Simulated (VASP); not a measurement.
# SiNi2 (P-6m2) in VASP: notebook

SiNi2 is run at these levels: PBEsol; tasks: single point.

All numbers are computed with VASP 6.6.1; they aren't measurements. Logs are shortened: lines on timing, memory, paths and dates and some standing lists are left out, and cuts for length are marked.

### Step 1. The cell of the first run

Symmetry: P-6m2, No. 187, hexagonal system. The conventional cell has a = 3.868 Å, b = 3.868 Å, c = 4.917 Å, α = 90.00°, β = 90.00°, γ = 120.00°. Within 3.0 Å of Si (site symmetry -6m2) lie 11 Ni at 2.23 to 2.46 Å. Si (site symmetry -6m2) has 11 Ni at 2.23 to 2.69 Å within 3.0 Å. Within 2.7 Å of Ni (site symmetry 3m) lie 7 Ni at 1.93 to 2.69 Å and 6 Si at 2.43 to 2.69 Å. Within 3.0 Å of Ni (site symmetry -6m2) lie 5 Si at 2.23 to 2.46 Å and 6 Ni at 2.69 Å. Ni (site symmetry -6m2) has 5 Si at 2.23 to 2.46 Å and 6 Ni at 2.43 Å within 3.0 Å.

### Step 2. Single point, PBEsol (atoms displaced along a vibrational mode)

The input, INCAR:

```
SYSTEM = SiNi2
PREC     = Accurate       ! precision mode
ENCUT    = 690            ! plane-wave cutoff, eV
EDIFF    = 1E-6           ! SCF threshold, eV
ISMEAR   = 0              ! smearing method
SIGMA    = 0.15           ! smearing width, eV
LREAL    = .False.        ! projectors in reciprocal space
LASPH    = .True.         ! aspherical terms in the spheres
NELM     = 120            ! most SCF steps
ALGO     = Normal         ! electronic algorithm
ISIF     = 2              ! what is computed and relaxed
LWAVE    = .False.        ! write WAVECAR
LCHARG   = .False.        ! write CHGCAR
GGA      = PS             ! functional
NBANDS   = 49             ! bands
GGA_COMPAT= .False.
```

The input, KPOINTS:

```
regular mesh
0
Gamma
  12 12 10
  0 0 0
```

The input, POSCAR:

```
SiNi2
1.0
    3.8684636248      0.0000000000      0.0000000000
   -1.9342318124      3.3501877727      0.0000000000
    0.0000000000      0.0000000000      4.9169852794
Si Ni
2 4
Direct
    0.3333333333      0.6666666667      0.7500000000
    0.6666666667      0.3333333333      0.2500000000
    0.0000000000      0.0000000000     -0.0533863709
    0.0000000000      0.0000000000      0.5533863709
    0.3333333333      0.6666666667      0.2500000000
    0.6666666667      0.3333333333      0.7500000000
```

Potentials or basis: VASP PAW PBE potentials, release 64 (Si, Ni_sv_GW).

Command:

```bash
cat potpaw_PBE.64/Si/POTCAR potpaw_PBE.64/Ni_sv_GW/POTCAR > POTCAR
mpirun -np 1 vasp_std > vasp.out
```

OUTCAR:

```text
SYSTEM = SiNi2
   PREC = Accurate
   ENCUT = 690
   EDIFF = 1E-6
   ISMEAR = 0
   LREAL = .False.
   LASPH = .True.
   NELM = 120
   ISIF = 2
   GGA = PS

 ion  position               nearest neighbor table
   1  0.333  0.667  0.750-   6 2.23   6 2.23   6 2.23   3 2.43   4 2.43   4 2.43   3 2.43   4 2.43
                             3 2.43   5 2.46   5 2.46
   2  0.667  0.333  0.250-   5 2.23   5 2.23   5 2.23   6 2.46   6 2.46   3 2.69   4 2.69   3 2.69
                             4 2.69   3 2.69   4 2.69
   3  0.000  0.000  0.947-   4 1.93   1 2.43   6 2.43   6 2.43   1 2.43   6 2.43   1 2.43   2 2.69
                             2 2.69   2 2.69
   4  0.000  0.000  0.553-   3 1.93   1 2.43   6 2.43   6 2.43   1 2.43   6 2.43   1 2.43   2 2.69
                             2 2.69   2 2.69
   5  0.333  0.667  0.250-   2 2.23   2 2.23   2 2.23   1 2.46   1 2.46
   6  0.667  0.333  0.750-   1 2.23   1 2.23   1 2.23   4 2.43   3 2.43   3 2.43   4 2.43   3 2.43
                             4 2.43   2 2.46   2 2.46

  LATTYP: Found a hexagonal cell.
 ALAT       =     3.8684636248
 C/A-ratio  =     1.2710434313

  Lattice vectors:

 A1 = (   3.8684636248,   0.0000000000,   0.0000000000)
 A2 = (  -1.9342318124,   3.3501877727,   0.0000000000)
 A3 = (   0.0000000000,   0.0000000000,   4.9169852794)

Analysis of symmetry for initial positions (statically):
=====================================================================
 Subroutine PRICEL returns:
 Original cell was already a primitive cell.

 Routine SETGRP: Setting up the symmetry group for a
 hexagonal supercell.

 Subroutine GETGRP returns: Found 12 space group operations
 (whereof  6 operations were pure point group operations)
 out of a pool of 24 trial point group operations.

The static configuration has the point symmetry C_3v.
 The point group associated with its full space group is D_3h.

Analysis of symmetry for dynamics (positions and initial velocities):
=====================================================================
 Subroutine PRICEL returns:
 Original cell was already a primitive cell.

 Routine SETGRP: Setting up the symmetry group for a
 hexagonal supercell.

 Subroutine GETGRP returns: Found 12 space group operations
 (whereof  6 operations were pure point group operations)
 out of a pool of 24 trial point group operations.

The dynamic configuration has the point symmetry C_3v.
 The point group associated with its full space group is D_3h.

 Subroutine INISYM returns: Found 12 space group operations
 (whereof  6 operations are pure point group operations),
 and found     1 'primitive' translations
[... 102 lines left out ...]
   NELM   =    120;   NELMIN=  2; NELMDL= -5     # of ELM steps
   EDIFF  = 0.1E-05   stopping-criterion for ELM
   LREAL  =      F    real-space projection
   EDIFFG = 0.1E-04   stopping-criterion for IOM
   NSW    =      0    number of steps for IOM
   IBRION =     -1    ionic relax: 0-MD 1-quasi-New 2-CG
   NFREE  =      0    steps in history (QN), initial steepest desc. (CG)
   ISIF   =      2    stress and relaxation
   ISYM   =      2    0-nonsym 1-usesym 2-fastsym
   POTIM  = 0.5000    time-step for ionic-motion
   TEBEG  =    0.0;   TEEND  =   0.0 temperature during run
   PSTRESS=    0.0 pullay stress
   NELECT =      80.0000    total number of electrons
   NUPDOWN=      -1.0000    fix difference up-down
   EMIN   =  10.00;   EMAX   =-10.00  energy-range for DOS
   EFERMI =   0.00;   METHOD = LEGACY
   ISMEAR =     0;   SIGMA  =   0.15  broadening in eV -4-tet -1-fermi 0-gaus
   EFERMI_NEDOS =   21; number of points for ismear=-14 and -15
   IALGO  =     38    algorithm
   IMIX   =      4    mixing-type and parameters
     AMIX     =   0.40;   BMIX     =  1.00
     AMIX_MAG =   1.60;   BMIX_MAG =  1.00
  volume/ion in A,a.u.               =      10.62        71.67
  Fermi-wavevector in a.u.,A,eV,Ry     =   1.766049  3.337348 42.435584  3.118927
  Thomas-Fermi vector in A             =   2.833709
   LORBIT       =      0    0 simple, 1 ext, 2 COOP (PROOUT), +10 PAW based schemes
   GGA     = PS    functional components
   LHFCALC =     F    Hartree Fock is set to
   AEXX    =    0.0000 exact exchange contribution
   IVDW    =     0    specifies the selected vdW correction
   LEPSILON=     F    determine dielectric tensor
   LRPA    =     F    only Hartree local field effects (RPA)
 non-spin polarized calculation
 Gauss-broadening in eV      SIGMA  =   0.15
  energy-cutoff  :      690.00
  volume of cell :       63.72
 maximum number of plane-waves:      2667
 NGX is ok and might be reduce to    36

 number of electron      79.9999997 magnetization

 Free energy of the ion-electron system (eV)
  ---------------------------------------------------
  ext. energy  EPLUGINS =         0.00000000
  ---------------------------------------------------
  free energy    TOTEN  =       -41.42495725 eV

  energy without entropy =      -41.38311017  energy(sigma->0) =      -41.40403371

 E-fermi :  10.4385     XC(G=0): -13.6101

 val. band max:       10.4358740625   @ k =   0.2500   0.1667   0.5000
 cond. band min:      10.4408354518   @ k =   0.1667   0.1667   0.0000
 fundamental gap:      0.0049613894
 Fermi energy:        10.4384641557

 k-point     1 :       0.0000    0.0000    0.0000
  band No.  band energies     occupation
      1     -92.9128      2.00000
      2     -92.8639      2.00000
      3     -92.8342      2.00000
      4     -92.7162      2.00000
      5     -53.8409      2.00000
      6     -53.5231      2.00000
[... 1237 lines left out ...]
     48      17.4482      0.00000
     49      18.7413      0.00000

 [... further k-points ...]
[... 5 lines left out ...]
  --------------------------------------------------------------------------------------
  -------------------------------------------------------------------------------------
  Total        2.4014594      2.4014594     11.1956354      0.0000000      0.0000000     -0.0000000
  in kB       60.3780749     60.3780749    281.4833783      0.0000000      0.0000000     -0.0000000
  external PRESSURE =     134.0798427 kB  Pullay stress =       0.0000000 kB

 VOLUME and BASIS-vectors are now :
 -----------------------------------------------------------------------------
  energy-cutoff  :      690.00
  volume of cell :       63.72
      direct lattice vectors                 reciprocal lattice vectors
     3.868463625  0.000000000  0.000000000     0.258500557  0.149245366  0.000000000
    -1.934231812  3.350187773  0.000000000     0.000000000  0.298490732  0.000000000
     0.000000000  0.000000000  4.916985279     0.000000000  0.000000000  0.203376651

 POSITION                                       TOTAL-FORCE (eV/Angst)
 -----------------------------------------------------------------------------------
     -0.00000      2.23346      3.68774         0.000000     -0.000000      0.000000
      1.93423      1.11673      1.22925        -0.000000      0.000000      0.000000
      0.00000      0.00000      4.65449         0.000000      0.000000      8.920408
      0.00000      0.00000      2.72099         0.000000      0.000000     -8.920408
     -0.00000      2.23346      1.22925        -0.000000      0.000000      0.000000
      1.93423      1.11673      3.68774        -0.000000      0.000000     -0.000000
 -----------------------------------------------------------------------------------
    total drift:                               -0.000000     -0.000000      0.000000

  FREE ENERGIE OF THE ION-ELECTRON SYSTEM (eV)
  ---------------------------------------------------
  free  energy   TOTEN  =       -41.4249572480 eV

  energy  without entropy=      -41.3831101724  energy(sigma->0) =      -41.40403371
```

OSZICAR:

```text
N       E                     dE             d eps       ncg     rms          rms(c)
DAV:   1     0.201188953777E+04    0.20119E+04   -0.44465E+04 17181   0.649E+03
DAV:   2     0.265538031354E+03   -0.17464E+04   -0.16643E+04 18925   0.169E+03
DAV:   3    -0.261290625169E+02   -0.29167E+03   -0.27292E+03 22105   0.103E+03
DAV:   4    -0.551025109500E+02   -0.28973E+02   -0.26548E+02 21968   0.355E+02
DAV:   5    -0.586387540058E+02   -0.35362E+01   -0.33993E+01 21694   0.150E+02    0.399E+01
DAV:   6    -0.712278172933E+02   -0.12589E+02   -0.33342E+02 20294   0.851E+02    0.440E+01
DAV:   7    -0.404559194776E+02    0.30772E+02   -0.10799E+02 17987   0.553E+02    0.767E+00
DAV:   8    -0.416567078237E+02   -0.12008E+01   -0.14202E+01 22144   0.128E+02    0.632E+00
DAV:   9    -0.416355339850E+02    0.21174E-01   -0.15693E+00 20312   0.107E+02    0.535E+00
DAV:  10    -0.414346743357E+02    0.20086E+00   -0.59788E-01 20864   0.496E+01    0.175E+00
DAV:  11    -0.414284941877E+02    0.61801E-02   -0.11631E-01 20024   0.292E+01    0.126E+00
DAV:  12    -0.414260264766E+02    0.24677E-02   -0.31538E-02 22248   0.105E+01    0.551E-01
DAV:  13    -0.414251296749E+02    0.89680E-03   -0.45645E-03 21728   0.410E+00    0.204E-01
DAV:  14    -0.414249631358E+02    0.16654E-03   -0.10089E-03 21792   0.133E+00    0.527E-02
DAV:  15    -0.414249578589E+02    0.52769E-05   -0.10913E-04 22272   0.422E-01    0.185E-02
DAV:  16    -0.414249574380E+02    0.42097E-06   -0.11253E-05 16728   0.174E-01    0.856E-03
DAV:  17    -0.414249572480E+02    0.18996E-06   -0.10934E-06  8952   0.896E-02
   1 F= -.41424957E+02 E0= -.41404034E+02  d E =-.418471E-01
```

stdout:

```text
POSCAR found type information on POSCAR SiNi
 POSCAR found :  2 types and       6 ions
 scaLAPACK will be used
 -----------------------------------------------------------------------------
|                                                                             |
|                                                                             |
|     You enforced a specific xc type in the INCAR file but a different       |
|     I HOPE YOU KNOW WHAT YOU ARE DOING!                                     |
|                                                                             |
 -----------------------------------------------------------------------------

 LDA part: xc-table for (Slater+PW92), standard interpolation
 POSCAR, INCAR and KPOINTS ok, starting setup
 FFT: planning ... GRIDC
 FFT: planning ... GRID_SOFT
 FFT: planning ... GRID
 WAVECAR not read
 entering main loop
```

Run time: 7.4 min. Hardware: 1 thread of Intel Xeon 6975P-C (Granite Rapids), shared host; peak memory 0.55 GiB.

What came out:

```yaml
Free_energy: -41.4250 eV
Pressure: 13.4 GPa
Largest_force: 8.920 eV/Å
Band_gap_on_the_k_mesh: zero (bands 40 and 41 overlap by 3.26 eV)
```

Forces on the atoms (eV/Å):
```
Si   0.000  0.000  0.000
Si   0.000  0.000  0.000
Ni   0.000  0.000  8.920
Ni   0.000  0.000 -8.920
Ni   0.000  0.000  0.000
Ni   0.000  0.000  0.000
```

Stress tensor (GPa, compression positive):
```
 6.04  0.00  0.00
 0.00  6.04  0.00
 0.00  0.00 28.15
```

Caveat: the cell differs from its parent crystal (atoms displaced along a vibrational mode); the stress differs along the axes, from 6 to 28 GPa; the PAW data sets were made with another functional, which shifts forces and pressure a little. Spin polarisation is off, so any magnetic state and its effect on volume and gap are missing.

### Step 3. Single point, PBEsol (atoms displaced along a vibrational mode)

The input, INCAR:

```
PREC     = Accurate       # precision mode
ENCUT    = 690            # plane-wave cutoff, eV
EDIFF    = 1E-6           # SCF threshold, eV
ISMEAR   = 0              # smearing method
SIGMA    = 0.15           # smearing width, eV
LREAL    = False          # projectors in reciprocal space
LASPH    = True           # aspherical terms in the spheres
NELM     = 120            # most SCF steps
ALGO     = Normal         # electronic algorithm
ISIF     = 2              # what is computed and relaxed
LWAVE    = False          # write WAVECAR
LCHARG   = False          # write CHGCAR
GGA      = PS             # functional
NBANDS   = 49             # bands
GGA_COMPAT= False
```

The input, KPOINTS:

```
Automatic mesh
0
Gamma
  12 12 10
```

Edit POSCAR of step 2 so:

```diff
@@ -10,4 +10,4 @@
     0.6666666667      0.3333333333      0.2500000000
-    0.0000000000      0.0000000000     -0.0533863709
-    0.0000000000      0.0000000000      0.5533863709
+    0.0000000000      0.0000000000      0.0305064977
+    0.0000000000      0.0000000000      0.4694935023
     0.3333333333      0.6666666667      0.2500000000
```

Potentials or basis: VASP PAW PBE potentials, release 64 (Si, Ni_sv_GW).

Command:

```bash
cat potpaw_PBE.64/Si/POTCAR potpaw_PBE.64/Ni_sv_GW/POTCAR > POTCAR
mpirun -np 1 vasp_std > vasp.out
```

Run time: 13 min. Hardware: 1 thread of Intel Xeon Platinum 8259CL at 2.50GHz (Skylake/Cascade Lake), shared host; peak memory 0.56 GiB.

Results (log left out):

```
Free energy            : -42.7735 eV
Pressure               : 3.6 GPa
Largest force          : 3.670 eV/Å
Band gap on the k mesh : zero (bands 40 and 41 overlap by 3.22 eV)
```

Forces in eV/Å, atoms in the order of the input:
```
Si   0.000  0.000  0.000
Si   0.000  0.000  0.000
Ni   0.000  0.000 -3.670
Ni   0.000  0.000  3.670
Ni   0.000  0.000  0.000
Ni   0.000  0.000  0.000
```

Stress tensor (GPa, compression positive):
```
1.51 0.00 0.00
0.00 1.51 0.00
0.00 0.00 7.70
```

Levels at points of the mesh, in eV from the Fermi level:
```tsv
k point	band 36	band 37	band 38	band 39	band 40	band 41	band 42	band 43	band 44	band 45
(0.00, 0.00, 0.00)	-1.29	-0.66	-0.66	0.10	2.69	2.69	2.71	2.84	2.84	3.30
(0.50, 0.00, 0.00)	-1.50	-1.33	-1.24	-1.02	-0.71	-0.48	1.07	1.80	2.95	3.63
(0.00, 0.00, 0.50)	-1.25	-1.19	-1.19	2.12	2.28	3.09	3.09	3.52	3.52	3.73
(0.50, 0.00, 0.50)	-1.55	-1.49	-1.26	-1.04	-0.68	0.72	1.13	2.82	3.02	5.48
```

Caveat: the cell differs from its parent crystal (atoms displaced along a vibrational mode); the stress differs along the axes, from 2 to 8 GPa; the PAW data sets were made with another functional, which shifts forces and pressure a little.
